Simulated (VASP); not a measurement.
Input of a VASP 6.6.1 run:

The input INCAR:

```
PREC = Accurate
ENCUT = 520
EDIFF = 1E-6
ISMEAR = -1
SIGMA = 0.08
LREAL = False
LASPH = True
NELM = 100
ALGO = Normal
ISIF = 2
LWAVE = False
LCHARG = False
GGA = PE
NBANDS = 18
```

KPOINTS

```
Automatic mesh
0
Gamma
  12 12 12
```

The input POSCAR:

```
Sc
1.0
    0.0000000000      2.6271631527      2.6271631527
    2.6271631527      0.0000000000      2.6271631527
    2.6271631527      2.6271631527      0.0000000000
Sc
2
Direct
   -0.1250000000     -0.1250000000     -0.1250000000
    0.1250000000      0.1250000000      0.1250000000
```

Potentials or basis: VASP PAW PBE potentials, release 64 (Sc_sv).

The run is started by

```bash
$ cat potpaw_PBE.64/Sc_sv/POTCAR > POTCAR
$ mpirun -np 1 vasp_std > vasp.out
```

(1) Predict the pressure.

(2) What does it give for the band gap on the k mesh?

## Answers

(1) 16.0 GPa.

(2) zero (bands 11 and 12 overlap by 1.59 eV).

Caveat: the cell stands under pressure.

Run time: the PBE single point behind this (2 atoms in its input) needed 33 s of wall time on one MPI rank of Intel Xeon 8481C. The host was shared, so the time is rough.
